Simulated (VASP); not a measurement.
# Cs (Fm-3m) in VASP: notebook

Cs is run at these levels: PBEsol; tasks: single point.

Everything below comes from runs of VASP 6.6.1. Logs are shortened: lines on timing, memory, paths and dates and some standing lists are left out, and cuts for length are marked.

### Step 1. The cell of the first run

It takes space group Fm-3m (No. 225, cubic). The conventional cell has a = 7.614 Å, b = 7.614 Å, c = 7.614 Å, α = 90.00°, β = 90.00°, γ = 90.00°.

This isn't the form of Cs at room conditions, which is bcc.

### Step 2. Single point, PBEsol (110.35 Å³/atom)

Contents of INCAR:

```
SYSTEM = Cs
PREC = Accurate ; ENCUT = 500
EDIFF = 1E-6 ; ISMEAR = 0
SIGMA = 0.05 ; LREAL = .FALSE.
LASPH = .TRUE. ; NELM = 120
ALGO = Normal ; ISIF = 2
LWAVE = .FALSE. ; LCHARG = .TRUE.
GGA = PS ; LELF = .TRUE.
LVHAR = .TRUE. ; NBANDS = 10
GGA_COMPAT = .FALSE.
```

Contents of KPOINTS:

```
Automatic mesh
0
G
  10 10 10
  0 0 0
```

Contents of POSCAR:

```
Cs
1.0
    0.0000000000      3.8069866833      3.8069866833
    3.8069866833      0.0000000000      3.8069866833
    3.8069866833      3.8069866833      0.0000000000
Cs
1
Direct
    0.0000000000      0.0000000000      0.0000000000
```

Potentials or basis: VASP PAW PBE potentials, release 64 (Cs_sv).

Command:

```bash
cat potpaw_PBE.64/Cs_sv/POTCAR > POTCAR
mpirun -np 1 vasp_std > vasp.out
```

OUTCAR:

```text
SYSTEM = Cs
   PREC = Accurate
   ENCUT = 500
   EDIFF = 1E-6
   ISMEAR = 0
   LREAL = .FALSE.
   LASPH = .TRUE.
   NELM = 120
   ISIF = 2
   GGA = PS

 ion  position               nearest neighbor table
   1  0.000  0.000  0.000-

  LATTYP: Found a face centered cubic cell.
 ALAT       =     7.6139733666

  Lattice vectors:

 A1 = (   0.0000000000,   3.8069866833,   3.8069866833)
 A2 = (   3.8069866833,   0.0000000000,   3.8069866833)
 A3 = (   3.8069866833,   3.8069866833,   0.0000000000)

Analysis of symmetry for initial positions (statically):
=====================================================================
 Subroutine PRICEL returns:
 Original cell was already a primitive cell.

 Routine SETGRP: Setting up the symmetry group for a
 face centered cubic supercell.

 Subroutine GETGRP returns: Found 48 space group operations
 (whereof 48 operations were pure point group operations)
 out of a pool of 48 trial point group operations.

The static configuration has the point symmetry O_h .

Analysis of symmetry for dynamics (positions and initial velocities):
=====================================================================
 Subroutine PRICEL returns:
 Original cell was already a primitive cell.

 Routine SETGRP: Setting up the symmetry group for a
 face centered cubic supercell.

 Subroutine GETGRP returns: Found 48 space group operations
 (whereof 48 operations were pure point group operations)
 out of a pool of 48 trial point group operations.

The dynamic configuration has the point symmetry O_h .

 Subroutine INISYM returns: Found 48 space group operations
 (whereof 48 operations are pure point group operations),
 and found     1 'primitive' translations

----------------------------------------------------------------------------------------

                                     Primitive cell

  volume of cell :     110.3504

  direct lattice vectors                    reciprocal lattice vectors
     0.000000000  3.806986683  3.806986683    -0.131337470  0.131337470  0.131337470
     3.806986683  0.000000000  3.806986683     0.131337470 -0.131337470  0.131337470
     3.806986683  3.806986683  0.000000000     0.131337470  0.131337470 -0.131337470

  length of vectors
     5.383892199  5.383892199  5.383892199     0.227483171  0.227483171  0.227483171

  position of ions in fractional coordinates (direct lattice)
     0.000000000  0.000000000  0.000000000

  ion indices of the primitive-cell ions
   primitive index   ion index
                 1           1

----------------------------------------------------------------------------------------

 KPOINTS: Automatic mesh

Automatic generation of k-mesh.
 Grid dimensions read from file:
 generate k-points for:   10   10   10

 Generating k-lattice:

  Cartesian coordinates                     Fractional coordinates (reciprocal lattice)
    -0.013133747  0.013133747  0.013133747     0.100000000  0.000000000  0.000000000
     0.013133747 -0.013133747  0.013133747     0.000000000  0.100000000  0.000000000
     0.013133747  0.013133747 -0.013133747     0.000000000  0.000000000  0.100000000

  Length of vectors
     0.022748317  0.022748317  0.022748317

  Shift w.r.t. Gamma in fractional coordinates (k-lattice)
     0.000000000  0.000000000  0.000000000

 Subroutine IBZKPT returns following result:
 ===========================================

 Found     47 irreducible k-points:

 Following reciprocal coordinates:
            Coordinates               Weight
  0.000000  0.000000  0.000000      1.000000
  0.100000  0.000000  0.000000      8.000000
  0.200000  0.000000  0.000000      8.000000
  0.300000  0.000000  0.000000      8.000000
  0.400000  0.000000  0.000000      8.000000
  0.500000  0.000000  0.000000      4.000000
[... 16 lines left out ...]
  0.300000  0.300000  0.000000      6.000000
  0.400000  0.300000  0.000000     24.000000
 [... further k-points ...]
   k-points           NKPTS =     47   k-points in BZ     NKDIM =     47   number of bands    NBANDS=     10
[... 45 lines left out ...]

 k-point     1 :       0.0000    0.0000    0.0000
  band No.  band energies     occupation
      1     -23.3403      2.00000
      2     -10.0550      2.00000
      3     -10.0550      2.00000
      4     -10.0550      2.00000
      5      -1.2522      2.00000
      6       2.9542      0.00000
      7       2.9542      0.00000
      8       2.9542      0.00000
      9       4.0937      0.00000
     10       4.0937      0.00000

 k-point     2 :       0.1000    0.0000    0.0000
  band No.  band energies     occupation
      1     -23.3396      2.00000
      2     -10.0706      2.00000
      3     -10.0570      2.00000
      4     -10.0570      2.00000
      5      -1.1431      2.00000
      6       2.7483      0.00000
      7       3.0047      0.00000
      8       3.0047      0.00000
      9       3.9970      0.00000
     10       3.9970      0.00000

 k-point     3 :       0.2000    0.0000    0.0000
  band No.  band energies     occupation
      1     -23.3378      2.00000
      2     -10.1110      2.00000
      3     -10.0624      2.00000
      4     -10.0624      2.00000
      5      -0.8324      2.00000
      6       2.3304      0.00000
      7       3.0685      0.00000
      8       3.0685      0.00000
      9       3.9182      0.00000
     10       3.9182      0.00000

 k-point     4 :       0.3000    0.0000    0.0000
  band No.  band energies     occupation
      1     -23.3355      2.00000
      2     -10.1598      2.00000
      3     -10.0690      2.00000
      4     -10.0690      2.00000
      5      -0.3719      2.00000
      6       1.8988      0.00000
      7       2.9848      0.00000
      8       2.9848      0.00000
      9       4.1639      0.00000
     10       4.1639      0.00000
[... 222 lines left out ...]
 k-point    22 :      -0.2000    0.2000    0.0000
  band No.  band energies     occupation
      1     -23.3347      2.00000
      2     -10.1521      2.00000
      3     -10.0990      2.00000
      4     -10.0683      2.00000
      5      -0.2019      2.00000
      6       1.9816      0.00000
      7       2.4447      0.00000
      8       3.2932      0.00000
      9       3.5661      0.00000
     10       4.7327      0.00000

 k-point    23 :       0.3000    0.3000    0.0000
  band No.  band energies     occupation
      1     -23.3339      2.00000
      2     -10.1549      2.00000
      3     -10.0926      2.00000
      4     -10.0926      2.00000
      5      -0.1007      2.00000
      6       1.8408      0.00000
      7       2.3827      0.00000
      8       3.6015      0.00000
      9       3.6015      0.00000
     10       4.5942      0.00000

 k-point    24 :       0.4000    0.3000    0.0000
  band No.  band energies     occupation
      1     -23.3324      2.00000
      2     -10.1756      2.00000
      3     -10.1040      2.00000
      4     -10.0990      2.00000
      5       0.2697      2.00000
      6       1.6878      0.00000
      7       2.1286      0.00000
      8       3.6949      0.00000
      9       3.9014      0.00000
     10       4.8471      0.00000

 [... further k-points ...]

------------------------ aborting loop because EDIFF is reached ----------------------------------------

  FORCE on cell =-STRESS in cart. coord.  units (eV):
  Direction    XX          YY          ZZ          XY          YZ          ZX
  --------------------------------------------------------------------------------------
  -------------------------------------------------------------------------------------
  Total       -0.0199909     -0.0199909     -0.0199909     -0.0000000      0.0000000      0.0000000
  in kB       -0.2902481     -0.2902481     -0.2902481     -0.0000000      0.0000000      0.0000000
  external PRESSURE =      -0.2902481 kB  Pullay stress =       0.0000000 kB

 VOLUME and BASIS-vectors are now :
 -----------------------------------------------------------------------------
  energy-cutoff  :      500.00
  volume of cell :      110.35
      direct lattice vectors                 reciprocal lattice vectors
     0.000000000  3.806986683  3.806986683    -0.131337470  0.131337470  0.131337470
     3.806986683  0.000000000  3.806986683     0.131337470 -0.131337470  0.131337470
     3.806986683  3.806986683  0.000000000     0.131337470  0.131337470 -0.131337470

 POSITION                                       TOTAL-FORCE (eV/Angst)
 -----------------------------------------------------------------------------------
      0.00000      0.00000      0.00000        -0.000000     -0.000000     -0.000000
 -----------------------------------------------------------------------------------
    total drift:                               -0.000000     -0.000000     -0.000000

  FREE ENERGIE OF THE ION-ELECTRON SYSTEM (eV)
  ---------------------------------------------------
  free  energy   TOTEN  =        -0.9415189598 eV

  energy  without entropy=       -0.9395699186  energy(sigma->0) =       -0.94054444
```

Wall time 62 s (1 thread of AMD EPYC 7R13, shared host); peak memory 0.24 GiB.

What came out:

```yaml
Free_energy: -0.9415 eV
Pressure: 0.0 GPa
Band_gap_on_the_k_mesh: zero (an odd number of electrons rules out a gap without spin polarisation)
```

Levels at points of the mesh, in eV from the Fermi level:
| k point | band 3 | band 4 | band 5 | band 6 | band 7 | band 8 |
| --- | --- | --- | --- | --- | --- | --- |
| (0.00, 0.00, 0.00) | -10.51 | -10.51 | -1.71 | 2.50 | 2.50 | 2.50 |
| (0.50, 0.00, 0.00) | -10.53 | -10.53 | -0.03 | 0.82 | 2.35 | 2.35 |
| (0.50, 0.50, 0.00) | -10.57 | -10.57 | 0.26 | 1.04 | 1.51 | 4.15 |

Caveat: the PAW data sets were made with another functional, which shifts forces and pressure a little; spin-orbit coupling is left out, which moves the levels of the heavy elements.

### Step 3. Single point, PBEsol (114.76 Å³/atom)

This run uses another cell than the first one, of 114.76 Å³/atom.

Contents of INCAR:

```
ALGO     = Normal         # electronic algorithm
EDIFF    = 1E-6           # SCF threshold, eV
ENCUT    = 500            # plane-wave cutoff, eV
GGA      = PS             # functional
GGA_COMPAT= F            
ISIF     = 2              # what is computed and relaxed
ISMEAR   = 0              # smearing method
LASPH    = T              # aspherical terms in the spheres
LCHARG   = F              # write CHGCAR
LREAL    = F              # projectors in reciprocal space
LWAVE    = F              # write WAVECAR
NBANDS   = 10             # bands
NELM     = 120            # most SCF steps
PREC     = Accurate       # precision mode
SIGMA    = 0.05           # smearing width, eV
```

Contents of KPOINTS:

```
k-points
0
Gamma
  10 10 10
```

Contents of POSCAR:

```
Cs
1.0
    0.0000000000      3.8570843584      3.8570843584
    3.8570843584      0.0000000000      3.8570843584
    3.8570843584      3.8570843584      0.0000000000
Cs
1
Direct
    0.0000000000      0.0000000000      0.0000000000
```

Potentials or basis: VASP PAW PBE potentials, release 64 (Cs_sv).

Command:

```bash
cat potpaw_PBE.64/Cs_sv/POTCAR > POTCAR
mpirun -np 1 vasp_std > vasp.out
```

Run time: 56 s. Hardware: 1 thread of AMD EPYC 7R13, shared host; peak memory 0.25 GiB.

It converged, with:

| Quantity | Value |
| --- | --- |
| Free energy | -0.9401 eV |
| Pressure | -0.1 GPa |
| Band gap on the k mesh | zero (an odd number of electrons rules out a gap without spin polarisation) |

Levels at points of the mesh, in eV from the Fermi level:
```csv
k point,band 2,band 3,band 4,band 5,band 6,band 7,band 8,band 9
"(0.00, 0.00, 0.00)",-10.54,-10.54,-10.54,-1.67,2.48,2.48,2.48,3.58
"(0.50, 0.00, 0.00)",-10.68,-10.56,-10.56,-0.02,0.79,2.33,2.33,4.38
"(0.50, 0.50, 0.00)",-10.67,-10.59,-10.59,0.29,1.06,1.45,4.03,4.03
```

Caveat: the PAW data sets were made with another functional, which shifts forces and pressure a little; spin-orbit coupling is left out, which moves the levels of the heavy elements.

### Step 4. Single point, PBEsol

This run uses another cell than the first one, of 123.10 Å³/atom.

Contents of INCAR:

```
SYSTEM = Cs
PREC = Accurate
ENCUT = 500
EDIFF = 1E-6
ISMEAR = 0
SIGMA = 0.05
LREAL = .FALSE.
LASPH = .TRUE.
NELM = 120
ALGO = Normal
ISIF = 2
LWAVE = .FALSE.
LCHARG = .TRUE.
GGA = PS
LELF = .TRUE.
LVHAR = .TRUE.
NBANDS = 10
GGA_COMPAT = .FALSE.
```

Contents of KPOINTS:

```
regular mesh
0
G
  10 10 10
  0 0 0
```

Contents of POSCAR:

```
Cs
1.0
    0.0000000000      3.9483357400      3.9483357400
    3.9483357400      0.0000000000      3.9483357400
    3.9483357400      3.9483357400      0.0000000000
Cs
1
Direct
    0.0000000000      0.0000000000      0.0000000000
```

Command:

```bash
cat potpaw_PBE.64/Cs_sv/POTCAR > POTCAR
mpirun -np 1 vasp_std > vasp.out
```

Wall time 80 s (1 thread of AMD EPYC 7R13, shared host); peak memory 0.27 GiB.

The run converged. Its results:

```yaml
Free_energy: -0.9325 eV
Pressure: -0.2 GPa
Band_gap_on_the_k_mesh: zero (an odd number of electrons rules out a gap without spin polarisation)
```

Levels at points of the mesh, in eV from the Fermi level:
```csv
k point,band 2,band 3,band 4,band 5,band 6,band 7,band 8,band 9
"(0.00, 0.00, 0.00)",-10.59,-10.59,-10.59,-1.59,2.44,2.44,2.44,3.47
"(0.50, 0.00, 0.00)",-10.70,-10.61,-10.61,0.01,0.73,2.30,2.30,4.22
"(0.50, 0.50, 0.00)",-10.70,-10.63,-10.63,0.34,1.10,1.35,3.83,3.83
```

Caveat: the PAW data sets were made with another functional, which shifts forces and pressure a little; spin-orbit coupling is left out, which moves the levels of the heavy elements.

### Step 5. Single point, PBEsol (122.61 Å³/atom)

This run uses another cell than the first one, of 122.61 Å³/atom.

Contents of INCAR:

```
ALGO = Normal
EDIFF = 1E-6
ENCUT = 500
GGA = PS
GGA_COMPAT = F
ISIF = 2
ISMEAR = 0
LASPH = T
LCHARG = F
LREAL = F
LWAVE = F
NBANDS = 10
NELM = 120
PREC = Accurate
SIGMA = 0.05
```

Contents of KPOINTS:

```
k-points
0
Gamma
  10 10 10
```

Contents of POSCAR:

```
Cs
1.0
    0.0000000000      3.9430642574      3.9430642574
    3.9430642574      0.0000000000      3.9430642574
    3.9430642574      3.9430642574      0.0000000000
Cs
1
Direct
    0.0000000000      0.0000000000      0.0000000000
```

Command:

```bash
cat potpaw_PBE.64/Cs_sv/POTCAR > POTCAR
mpirun -np 1 vasp_std > vasp.out
```

It took 67 s on 1 thread of AMD EPYC 7R13, shared host; peak memory 0.27 GiB.

It converged, with:

| Quantity | Value |
| --- | --- |
| Free energy | -0.9331 eV |
| Pressure | -0.2 GPa |
| Band gap on the k mesh | zero (an odd number of electrons rules out a gap without spin polarisation) |

Levels at points of the mesh, in eV from the Fermi level:
```tsv
k point	band 3	band 4	band 5	band 6	band 7	band 8
(0.00, 0.00, 0.00)	-10.59	-10.59	-1.60	2.44	2.44	2.44
(0.50, 0.00, 0.00)	-10.61	-10.61	0.00	0.73	2.31	2.31
(0.50, 0.50, 0.00)	-10.63	-10.63	0.34	1.10	1.35	3.84
```

Caveat: the PAW data sets were made with another functional, which shifts forces and pressure a little; spin-orbit coupling is left out, which moves the levels of the heavy elements.

### Step 6. Single point, PBEsol (88.28 Å³/atom)

This run uses another cell than the first one, of 88.28 Å³/atom.

Contents of INCAR:

```
  PREC = Accurate
  ENCUT = 500
  EDIFF = 1E-6
  ISMEAR = 0
  SIGMA = 0.05
  LREAL = False
  LASPH = True
  NELM = 120
  ALGO = Normal
  ISIF = 2
  LWAVE = False
  LCHARG = False
  GGA = PS
  NBANDS = 10
  GGA_COMPAT = False
```

Contents of KPOINTS:

```
Automatic mesh
0
Gamma
  12 12 12
```

Contents of POSCAR:

```
Cs
1.0
    0.0000000000      3.5340933758      3.5340933758
    3.5340933758      0.0000000000      3.5340933758
    3.5340933758      3.5340933758      0.0000000000
Cs
1
Direct
    0.0000000000      0.0000000000      0.0000000000
```

Potentials or basis: VASP PAW PBE potentials, release 64 (Cs_sv).

Command:

```bash
cat potpaw_PBE.64/Cs_sv/POTCAR > POTCAR
mpirun -np 1 vasp_std > vasp.out
```

Run time: 59 s. Hardware: 1 thread of AMD EPYC 7R13, shared host; peak memory 0.23 GiB.

The run converged. Its results:

```
Free energy            : -0.9074 eV
Pressure               : 0.6 GPa
Band gap on the k mesh : zero (an odd number of electrons rules out a gap without spin polarisation)
```

Levels at points of the mesh, in eV from the Fermi level:
```
           k point  band 2  band 3  band 4  band 5  band 6  band 7  band 8  band 9
(0.00, 0.00, 0.00)  -10.36  -10.36  -10.36   -1.95    2.59    2.59    2.59    4.00
(0.50, 0.00, 0.00)  -10.69  -10.41  -10.41   -0.14    1.11    2.41    2.41    5.05
(0.50, 0.50, 0.00)  -10.67  -10.48  -10.48    0.04    0.85    1.97    4.89    4.89
```

Caveat: the PAW data sets were made with another functional, which shifts forces and pressure a little; spin-orbit coupling is left out, which moves the levels of the heavy elements.

### Step 7. Single point, PBEsol (92.69 Å³/atom)

This run uses another cell than the first one, of 92.69 Å³/atom.

Contents of INCAR:

```
SYSTEM = Cs
PREC = Accurate
ENCUT = 500
EDIFF = 1E-6
ISMEAR = 0
SIGMA = 0.05
LREAL = .False.
LASPH = .True.
NELM = 120
ALGO = Normal
ISIF = 2
LWAVE = .False.
LCHARG = .True.
GGA = PS
LELF = .True.
LVHAR = .True.
NBANDS = 10
GGA_COMPAT = .False.
```

Contents of KPOINTS:

```
Automatic mesh
0
Gamma
  12 12 12
  0 0 0
```

Contents of POSCAR:

```
Cs
1.0
    0.0000000000      3.5920396318      3.5920396318
    3.5920396318      0.0000000000      3.5920396318
    3.5920396318      3.5920396318      0.0000000000
Cs
1
Direct
    0.0000000000      0.0000000000      0.0000000000
```

Command:

```bash
cat potpaw_PBE.64/Cs_sv/POTCAR > POTCAR
mpirun -np 1 vasp_std > vasp.out
```

It took 81 s on 1 thread of AMD EPYC 7R13, shared host; peak memory 0.26 GiB.

Results (log left out):

* Free energy: -0.9222 eV
* Pressure: 0.4 GPa
* Band gap on the k mesh: zero (an odd number of electrons rules out a gap without spin polarisation)

Levels at points of the mesh, in eV from the Fermi level:
```
           k point  band 3  band 4  band 5  band 6  band 7  band 8
(0.00, 0.00, 0.00)  -10.39  -10.39   -1.89    2.58    2.58    2.58
(0.50, 0.00, 0.00)  -10.43  -10.43   -0.11    1.04    2.41    2.41
(0.50, 0.50, 0.00)  -10.49  -10.49    0.10    0.90    1.86    4.72
```

Caveat: the PAW data sets were made with another functional, which shifts forces and pressure a little; spin-orbit coupling is left out, which moves the levels of the heavy elements.

### Step 8. Summary

```tsv
cell	k mesh	gap on the mesh (eV)	pressure (GPa)
a = 5.384 Å, angles 60.0°, 1 atom	10 × 10 × 10	none	0.0
a = 5.455 Å, angles 60.0°, 1 atom	10 × 10 × 10	none	-0.1
a = 5.584 Å, angles 60.0°, 1 atom	10 × 10 × 10	none	-0.2
a = 5.576 Å, angles 60.0°, 1 atom	10 × 10 × 10	none	-0.2
a = 4.998 Å, angles 60.0°, 1 atom	12 × 12 × 12	none	0.6
a = 5.080 Å, angles 60.0°, 1 atom	12 × 12 × 12	none	0.4
```

Alike in all rows: task single point; level PBEsol; potentials or basis VASP PAW PBE potentials, release 64 (Cs_sv); no spin polarisation; cutoff (eV) 500; smearing gaussian 0.05 eV.

Caveats: the PAW data sets were made with another functional, which shifts forces and pressure a little; spin-orbit coupling is left out, which moves the levels of the heavy elements.

Absolute energies hang on the potentials; compare differences alone.
